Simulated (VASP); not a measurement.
# Mg2ZnS3 (Cmmm) in VASP: single point with PBE

Aim: the single point of Mg2ZnS3 with PBE.

Everything below comes from runs of VASP 6.6.1. Logs are shortened: lines on timing, memory, paths and dates and some standing lists are left out, and cuts for length are marked.

### Step 1. The cell of the first run

Symmetry: Cmmm, No. 65, orthorhombic system. The conventional cell has a = 6.486 Å, b = 9.856 Å, c = 3.960 Å, α = 90.00°, β = 90.00°, γ = 90.00°. Mg (site symmetry 2/m) has 6 S at 2.58 to 2.95 Å and 2 Mg at 3.24 Å within 3.4 Å. Within 2.8 Å of Zn (site symmetry mmm) lie 2 S at 2.12 Å. Within 2.8 Å of S (site symmetry m2m) lie 1 Zn at 2.12 Å and 4 Mg at 2.58 Å. S (site symmetry mmm) has 4 Mg at 2.95 Å and 6 S at 3.44 to 3.96 Å and 4 Zn at 3.80 Å within 4.0 Å.

The cell was generated, and may not be a known phase.

### Step 2. Single point, PBE

INCAR reads:

```
SYSTEM = Mg2ZnS3
PREC     = Accurate       ! precision mode
ENCUT    = 600            ! plane-wave cutoff, eV
EDIFF    = 1E-6           ! SCF threshold, eV
ISMEAR   = 0              ! smearing method
SIGMA    = 0.15           ! smearing width, eV
LREAL    = .False.        ! projectors in reciprocal space
LASPH    = .True.         ! aspherical terms in the spheres
NELM     = 120            ! most SCF steps
ALGO     = Normal         ! electronic algorithm
ISIF     = 2              ! what is computed and relaxed
LWAVE    = .False.        ! write WAVECAR
LCHARG   = .False.        ! write CHGCAR
GGA      = PE             ! functional
NBANDS   = 26             ! bands
GGA_COMPAT= .False.
```

KPOINTS reads:

```
Automatic mesh
0
Gamma
  3 3 3
  0 0 0
```

POSCAR reads:

```
Mg2ZnS3
1.0
    3.2431863044     -4.9278161934      0.0000000000
    3.2431863044      4.9278161934      0.0000000000
    0.0000000000      0.0000000000      3.9603181879
Mg Zn S
2 1 3
Direct
    0.0000000000      0.5000000000      0.5000000000
    0.5000000000      0.0000000000      0.5000000000
    0.5000000000      0.5000000000      0.0000000000
    0.2850820908      0.7149179092      0.0000000000
    0.7149179092      0.2850820908      0.0000000000
    0.0000000000      0.0000000000      0.5000000000
```

Potentials or basis: VASP PAW PBE potentials, release 64 (Mg, Zn, S).

On the command line:

```sh
cat potpaw_PBE.64/Mg/POTCAR potpaw_PBE.64/Zn/POTCAR potpaw_PBE.64/S/POTCAR > POTCAR
mpirun -np 1 vasp_std > vasp.out
```

OUTCAR:

```text
SYSTEM = Mg2ZnS3
   PREC = Accurate
   ENCUT = 600
   EDIFF = 1E-6
   ISMEAR = 0
   LREAL = .False.
   LASPH = .True.
   NELM = 120
   ISIF = 2
   GGA = PE

 ion  position               nearest neighbor table
   1  0.000  0.500  0.500-   4 2.58   5 2.58   4 2.58   5 2.58   6 2.95   6 2.95   2 3.24   2 3.24

   2  0.500  0.000  0.500-   4 2.58   5 2.58   4 2.58   5 2.58   6 2.95   6 2.95   1 3.24   1 3.24

   3  0.500  0.500  0.000-   4 2.12   5 2.12
   4  0.285  0.715  0.000-   3 2.12   2 2.58   1 2.58   1 2.58   2 2.58
   5  0.715  0.285  0.000-   3 2.12   2 2.58   1 2.58   1 2.58   2 2.58
   6  0.000  0.000  0.500-   1 2.95   2 2.95   1 2.95   2 2.95

  LATTYP: Found a base centered orthorhombic cell.
 ALAT       =     6.4863726088
 B/A-ratio  =     1.5194366684
 C/A-ratio  =     0.6105597730

  Lattice vectors:

 A1 = (   3.2431863044,  -4.9278161934,   0.0000000000)
 A2 = (   3.2431863044,   4.9278161934,   0.0000000000)
 A3 = (   0.0000000000,   0.0000000000,   3.9603181879)

Analysis of symmetry for initial positions (statically):
=====================================================================
 Subroutine PRICEL returns:
 Original cell was already a primitive cell.

 Routine SETGRP: Setting up the symmetry group for a
 base centered orthorhombic supercell.

 Subroutine GETGRP returns: Found  8 space group operations
 (whereof  8 operations were pure point group operations)
 out of a pool of  8 trial point group operations.

The static configuration has the point symmetry D_2h.

Analysis of symmetry for dynamics (positions and initial velocities):
=====================================================================
 Subroutine PRICEL returns:
 Original cell was already a primitive cell.

 Routine SETGRP: Setting up the symmetry group for a
 base centered orthorhombic supercell.

 Subroutine GETGRP returns: Found  8 space group operations
 (whereof  8 operations were pure point group operations)
 out of a pool of  8 trial point group operations.

The dynamic configuration has the point symmetry D_2h.

 Subroutine INISYM returns: Found  8 space group operations
 (whereof  8 operations are pure point group operations),
 and found     1 'primitive' translations

----------------------------------------------------------------------------------------

                                     Primitive cell

  volume of cell :     126.5862

  direct lattice vectors                    reciprocal lattice vectors
     3.243186304 -4.927816193  0.000000000     0.154169373 -0.101464823  0.000000000
     3.243186304  4.927816193  0.000000000     0.154169373  0.101464823  0.000000000
     0.000000000  0.000000000  3.960318188     0.000000000  0.000000000  0.252504964

  length of vectors
     5.899290622  5.899290622  3.960318188     0.184562472  0.184562472  0.252504964

  position of ions in fractional coordinates (direct lattice)
     0.000000000  0.500000000  0.500000000
     0.500000000  0.000000000  0.500000000
     0.500000000  0.500000000  0.000000000
     0.285082091  0.714917909  0.000000000
     0.714917909  0.285082091  0.000000000
     0.000000000  0.000000000  0.500000000

  ion indices of the primitive-cell ions
   primitive index   ion index
                 1           1
                 2           2
                 3           3
                 4           4
                 5           5
                 6           6

----------------------------------------------------------------------------------------

 KPOINTS: Automatic mesh

Automatic generation of k-mesh.
 Grid dimensions read from file:
 generate k-points for:    3    3    3

 Generating k-lattice:

  Cartesian coordinates                     Fractional coordinates (reciprocal lattice)
     0.051389791 -0.033821608  0.000000000     0.333333333 -0.000000000  0.000000000
     0.051389791  0.033821608  0.000000000    -0.000000000  0.333333333  0.000000000
     0.000000000  0.000000000  0.084168321     0.000000000  0.000000000  0.333333333

  Length of vectors
     0.061520824  0.061520824  0.084168321

  Shift w.r.t. Gamma in fractional coordinates (k-lattice)
     0.000000000  0.000000000  0.000000000

 Subroutine IBZKPT returns following result:
 ===========================================

 Found      8 irreducible k-points:

 Following reciprocal coordinates:
            Coordinates               Weight
  0.000000  0.000000  0.000000      1.000000
  0.333333 -0.000000  0.000000      4.000000
  0.333333  0.333333  0.000000      2.000000
 -0.333333  0.333333  0.000000      2.000000
  0.000000  0.000000  0.333333      2.000000
  0.333333 -0.000000  0.333333      8.000000
  0.333333  0.333333  0.333333      4.000000
 -0.333333  0.333333  0.333333      4.000000
   k-points           NKPTS =      8   k-points in BZ     NKDIM =      8   number of bands    NBANDS=     26
   number of dos      NEDOS =    301   number of ions     NIONS =      6
   total plane-waves  NPLWV =  73728
   dimension x,y,z NGX =    48 NGY =   48 NGZ =   32
   dimension x,y,z NGXF=    96 NGYF=   96 NGZF=   64
   ions per type =               2   1   3
   NGX,Y,Z   is equivalent  to a cutoff of  13.53, 13.53, 13.43 a.u.
   NGXF,Y,Z  is equivalent  to a cutoff of  27.05, 27.05, 26.87 a.u.
 SYSTEM =  Mg2ZnS3
   PREC   = accura    normal or accurate (medium, high low for compatibility)
   ISTART =      0    job   : 0-new  1-cont  2-samecut
   ICHARG =      2    charge: 1-file 2-atom 10-const
   ISPIN  =      1    spin polarized calculation?
   LNONCOLLINEAR =      F non collinear calculations
   LSORBIT =      F    spin-orbit coupling
   LASPH  =      T    aspherical Exc in radial PAW
   ENCUT  =  600.0 eV  44.10 Ry    6.64 a.u.  11.78 11.78  7.91*2*pi/ulx,y,z
   NELM   =    120;   NELMIN=  2; NELMDL= -5     # of ELM steps
   EDIFF  = 0.1E-05   stopping-criterion for ELM
   LREAL  =      F    real-space projection
   EDIFFG = 0.1E-04   stopping-criterion for IOM
   NSW    =      0    number of steps for IOM
   IBRION =     -1    ionic relax: 0-MD 1-quasi-New 2-CG
   NFREE  =      0    steps in history (QN), initial steepest desc. (CG)
   ISIF   =      2    stress and relaxation
   ISYM   =      2    0-nonsym 1-usesym 2-fastsym
   POTIM  = 0.5000    time-step for ionic-motion
   TEBEG  =    0.0;   TEEND  =   0.0 temperature during run
   PSTRESS=    0.0 pullay stress
   NELECT =      34.0000    total number of electrons
   NUPDOWN=      -1.0000    fix difference up-down
   EMIN   =  10.00;   EMAX   =-10.00  energy-range for DOS
   EFERMI =   0.00;   METHOD = LEGACY
   ISMEAR =     0;   SIGMA  =   0.15  broadening in eV -4-tet -1-fermi 0-gaus
   EFERMI_NEDOS =   21; number of points for ismear=-14 and -15
   IALGO  =     38    algorithm
   IMIX   =      4    mixing-type and parameters
     AMIX     =   0.40;   BMIX     =  1.00
     AMIX_MAG =   1.60;   BMIX_MAG =  1.00
  volume/ion in A,a.u.               =      21.10       142.37
  Fermi-wavevector in a.u.,A,eV,Ry     =   1.056264  1.996049 15.179922  1.115693
  Thomas-Fermi vector in A             =   2.191493
   LORBIT       =      0    0 simple, 1 ext, 2 COOP (PROOUT), +10 PAW based schemes
   GGA     = PE    functional components
   LHFCALC =     F    Hartree Fock is set to
   AEXX    =    0.0000 exact exchange contribution
   IVDW    =     0    specifies the selected vdW correction
   LEPSILON=     F    determine dielectric tensor
   LRPA    =     F    only Hartree local field effects (RPA)
 non-spin polarized calculation
 Gauss-broadening in eV      SIGMA  =   0.15
  energy-cutoff  :      600.00
  volume of cell :      126.59
 maximum number of plane-waves:      4238
   NGX = 23   NGY = 23   NGZ = 15

 number of electron      33.9999998 magnetization

 Free energy of the ion-electron system (eV)
  ---------------------------------------------------
  ext. energy  EPLUGINS =         0.00000000
  ---------------------------------------------------
  free energy    TOTEN  =       -20.68316065 eV

  energy without entropy =      -20.67525812  energy(sigma->0) =      -20.67920939

 E-fermi :   3.7991     XC(G=0):  -9.0617

 val. band max:        3.6905305387   @ k =   0.0000   0.0000   0.0000
 cond. band min:       3.8428575888   @ k =   0.0000   0.0000   0.0000
 fundamental gap:      0.1523270502
 Fermi energy:         3.7991008782

 k-point     1 :       0.0000    0.0000    0.0000
  band No.  band energies     occupation
      1     -11.1297      2.00000
      2      -9.9323      2.00000
      3      -7.4741      2.00000
      4      -4.8768      2.00000
      5      -4.7223      2.00000
      6      -4.6731      2.00000
[... 18 lines left out ...]
     25       8.6184      0.00000
     26      10.5251      0.00000

 k-point     2 :       0.3333   -0.0000    0.0000
  band No.  band energies     occupation
      1     -10.9083      2.00000
      2     -10.2362      2.00000
      3      -7.4866      2.00000
      4      -4.9279      2.00000
      5      -4.6775      2.00000
      6      -4.6456      2.00000
[... 18 lines left out ...]
     25       9.4649      0.00000
     26      10.2089      0.00000

 k-point     3 :       0.3333    0.3333    0.0000
  band No.  band energies     occupation
      1     -10.6040      2.00000
      2     -10.5565      2.00000
      3      -7.5686      2.00000
      4      -4.8094      2.00000
      5      -4.6819      2.00000
      6      -4.6265      2.00000
[... 18 lines left out ...]
     25       9.4926      0.00000
     26      10.2396      0.00000

 k-point     4 :      -0.3333    0.3333    0.0000
  band No.  band energies     occupation
      1     -10.8801      2.00000
      2     -10.2425      2.00000
      3      -7.5336      2.00000
      4      -4.8269      2.00000
      5      -4.6821      2.00000
      6      -4.6408      2.00000
[... 18 lines left out ...]
     25       8.4090      0.00000
     26       9.4448      0.00000

 k-point     5 :       0.0000    0.0000    0.3333
  band No.  band energies     occupation
      1     -10.8620      2.00000
      2      -9.7579      2.00000
      3      -7.4377      2.00000
      4      -4.8647      2.00000
      5      -4.7480      2.00000
      6      -4.6904      2.00000
[... 18 lines left out ...]
     25       9.5165      0.00000
     26      10.2151      0.00000

 k-point     6 :       0.3333   -0.0000    0.3333
  band No.  band energies     occupation
      1     -10.6705      2.00000
      2     -10.0221      2.00000
      3      -7.4156      2.00000
      4      -4.8604      2.00000
      5      -4.7634      2.00000
      6      -4.6294      2.00000
[... 18 lines left out ...]
     25       9.4830      0.00000
     26      10.2086      0.00000

 k-point     7 :       0.3333    0.3333    0.3333
  band No.  band energies     occupation
      1     -10.4074      2.00000
      2     -10.3124      2.00000
      3      -7.4182      2.00000
      4      -4.7922      2.00000
      5      -4.7751      2.00000
      6      -4.6168      2.00000
[... 18 lines left out ...]
     25       9.3321      0.00000
     26      10.0888      0.00000

 k-point     8 :      -0.3333    0.3333    0.3333
  band No.  band energies     occupation
      1     -10.6301      2.00000
      2     -10.0569      2.00000
      3      -7.4102      2.00000
      4      -4.7984      2.00000
      5      -4.7522      2.00000
      6      -4.6264      2.00000
[... 18 lines left out ...]
     25       9.5612      0.00000
     26       9.8856      0.00000

------------------------ aborting loop because EDIFF is reached ----------------------------------------

  FORCE on cell =-STRESS in cart. coord.  units (eV):
  Direction    XX          YY          ZZ          XY          YZ          ZX
  --------------------------------------------------------------------------------------
  -------------------------------------------------------------------------------------
  Total        0.0773960      0.4446788     -0.0270693     -0.0000000      0.0000000      0.0000000
  in kB        0.9795868      5.6282136     -0.3426110     -0.0000000      0.0000000      0.0000000
  external PRESSURE =       2.0883965 kB  Pullay stress =       0.0000000 kB

 VOLUME and BASIS-vectors are now :
 -----------------------------------------------------------------------------
  energy-cutoff  :      600.00
  volume of cell :      126.59
      direct lattice vectors                 reciprocal lattice vectors
     3.243186304 -4.927816193  0.000000000     0.154169373 -0.101464823  0.000000000
     3.243186304  4.927816193  0.000000000     0.154169373  0.101464823  0.000000000
     0.000000000  0.000000000  3.960318188     0.000000000  0.000000000  0.252504964

 POSITION                                       TOTAL-FORCE (eV/Angst)
 -----------------------------------------------------------------------------------
      1.62159      2.46391      1.98016        -0.000000      0.000000      0.000000
      1.62159     -2.46391      1.98016        -0.000000      0.000000      0.000000
      3.24319      0.00000      0.00000         0.000000      0.000000      0.000000
      3.24319      2.11815      0.00000        -0.000000      0.022295     -0.000000
      3.24319     -2.11815      0.00000        -0.000000     -0.022295      0.000000
      0.00000      0.00000      1.98016        -0.000000      0.000000      0.000000
 -----------------------------------------------------------------------------------
    total drift:                                0.000000     -0.000000      0.000000

  FREE ENERGIE OF THE ION-ELECTRON SYSTEM (eV)
  ---------------------------------------------------
  free  energy   TOTEN  =       -20.6831606531 eV

  energy  without entropy=      -20.6752581230  energy(sigma->0) =      -20.67920939
```

It took 27 s on 1 thread of Intel Xeon (Emerald Rapids), shared host; peak memory 0.26 GiB.

Results:

* Free energy: -20.6832 eV
* Pressure: 0.2 GPa
* Largest force: 0.022 eV/Å
* Band gap on the k mesh: 0.15 eV

Forces in eV/Å, atoms in the order of the input:
```
Mg   0.000  0.000  0.000
Mg   0.000  0.000  0.000
Zn   0.000  0.000  0.000
S    0.000  0.022  0.000
S    0.000 -0.022  0.000
S    0.000  0.000  0.000
```

Stress tensor (GPa, compression positive):
```
 0.10  0.00  0.00
 0.00  0.56  0.00
 0.00  0.00 -0.03
```

Caveat: the k points lie up to 0.53 Å⁻¹ apart; semilocal functionals underestimate gaps, and a narrow one can read as zero.
